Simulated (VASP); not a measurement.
Here is a VASP 6.6.1 calculation.

File INCAR:

```
SYSTEM = BaTiO3
PREC = Accurate
ENCUT = 600
EDIFF = 1E-8
ISMEAR = 0
SIGMA = 0.01
LREAL = .False.
LASPH = .True.
NELM = 80
ALGO = Normal
ISIF = 3
LWAVE = .False.
LCHARG = .False.
GGA = PE
NBANDS = 28
IBRION = 6
NFREE = 2
POTIM = 0.015
NSW = 1
```

File KPOINTS:

```
Automatic mesh
0
Gamma
  6 6 6
  0 0 0
```

File POSCAR:

```
BaTiO3
1.0
    2.8631910170      1.6530641044      2.3564210855
   -2.8631910170      1.6530641044      2.3564210855
    0.0000000000     -3.3061282088      2.3564210855
Ba Ti O
1 1 3
Direct
    0.0049604402      0.0049604402      0.0049604402
    0.5192105289      0.5192105289      0.5192105289
    0.4883901552      0.4883901552      0.9777487706
    0.4883901552      0.9777487706      0.4883901552
    0.9777487706      0.4883901552      0.4883901552
```

Potentials or basis: VASP PAW PBE potentials, release 64 (Ba_sv, Ti_sv, O).

The run is started by

```console
$ cat potpaw_PBE.64/Ba_sv/POTCAR potpaw_PBE.64/Ti_sv/POTCAR potpaw_PBE.64/O/POTCAR > POTCAR
$ mpirun -np 1 vasp_std > vasp.out
```

Question: Predict the Voigt bulk modulus.

Answer: 103 GPa.

Question: Estimate the highest phonon frequency at Γ, LO-TO splitting left out.

Answer: 547 cm⁻¹.

Elastic tensor in Voigt notation (GPa, in the Cartesian axes of the cell as first typed):
```
234  65  30 -40   0   0
 65 234  30  40   0   0
 30  30 209   0   0   0
-40  40   0  37   0   0
  0   0   0   0  37 -40
  0   0   0   0 -40  85
```

Note on the elastic constants: the cell is under a pressure of 1.4 GPa, the mean of the first three numbers on the first "in kB" line of OUTCAR. By convention, VASP's IBRION = 6 tables give the curvature of the energy in logarithmic strain, while the moduli and stability follow from the slopes of stress against strain. In a stressed cell the two differ by the pressure in the nine constants of the upper-left block (C11, C12, …, C33). So 1.4 GPa was added to those nine, and the others, such as C44, are unchanged. That makes C11 234 GPa in place of 233, and the Voigt bulk modulus 103 GPa in place of 102.

Caveat: the cell is under stress, which shifts elastic constants.

Run time: the PBE elastic-constant run behind this (5 atoms in its input) took 76 min of wall time on one MPI rank of virtual AMD Turin. The host was shared with other jobs, which can slow a run.
